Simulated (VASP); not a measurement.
# Re: single point with PBEsol

Crystal: Re.

```
Re
1.0
     0.00000    1.94033    1.94033
     1.94033    0.00000    1.94033
     1.94033    1.94033    0.00000
Re
1
Direct
  0.00000 0.00000 0.00000
```

This isn't the form of Re at room conditions, which is hcp.

| Property | Result |
| --- | --- |
| Program | VASP 6.6.1 |
| Task | single point |
| Functional | PBEsol |
| Potentials or basis | VASP PAW PBE potentials, release 64 (Re) |
| Cutoff | 600 eV |
| k mesh | 18 × 18 × 18 |
| Occupations | fermi-dirac, width 0.05 eV |
| Spin | no spin polarisation |
| Dipole correction | no |
| Further INCAR settings | ALGO = Normal; EDIFF = 1e-06; NBANDS = 10 |

```yaml
Pressure: 0.0 GPa
Band_gap_on_the_k_mesh: zero (an odd number of electrons rules out a gap without spin polarisation)
```

Levels at points of the mesh, in eV from the Fermi level:
```
           k point  band 1  band 2  band 3  band 4  band 5  band 6  band 7  band 8
(0.00, 0.00, 0.00)  -10.21   -1.93   -1.93   -1.93    1.29    1.29   13.97   19.64
(0.50, 0.00, 0.00)   -6.95   -2.15   -2.15    0.24    3.88    3.88   10.07   13.46
(0.50, 0.50, 0.00)   -6.91   -6.02    2.85    3.83    4.65    4.65   12.35   12.35
```

Run time: 21 s on 1 thread of Intel Xeon 8481C, with other jobs on the host, peak memory 0.17 GiB.

Caveat: the PAW data sets were made with another functional, which shifts forces and pressure a little; spin-orbit coupling is left out, which moves the levels of the heavy elements.
